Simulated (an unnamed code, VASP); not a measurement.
## Two plane-wave programs on Al2Cu

```xyz
3
Lattice="4.4132 0.0000 0.0000 -2.2066 3.8220 0.0000 0.0000 0.0000 2.8055" Properties=species:S:1:pos:R:3 pbc="T T T"
Al    0.0000    2.5480    1.4027
Al    2.2066    1.2740    1.4027
Cu    0.0000    0.0000    0.0000
```

Alike in both runs: task relaxation of cell and atoms; functional PBE; k mesh 12 × 12 × 14; occupations gaussian, width 0.1 eV; no spin polarisation.

|  | VASP | unnamed code |
| --- | --- | --- |
| version | VASP 6.6.1 | unnamed code |
| potentials or method | VASP PAW PBE potentials, release 64 (Al, Cu) | scalar-relativistic, plane waves, PAW |
| plane-wave cutoff (eV) | 600 | 420 |
| valence electrons in the cell | 17 | 25 |

The unnamed code gave:

```
gap on the k mesh at the Fermi level, each at its own relaxed structure (eV)  : none
relaxed volume (Å³/atom)                                                      : 15.69
relaxed length of the cell vector where the two differ most in proportion (Å) : 4.518
```

Q: Estimate VASP's values.

A: gap on the k mesh at the Fermi level, each at its own relaxed structure (eV): none; relaxed volume (Å³/atom): 15.74; relaxed length of the cell vector where the two differ most in proportion (Å): 4.523.

A gap of «none» marks a metal or a gap that the smearing closes. VASP's potentials hold 17 valence electrons a cell and the unnamed code's 25, so a difference there can come from the potentials and not from the codes.
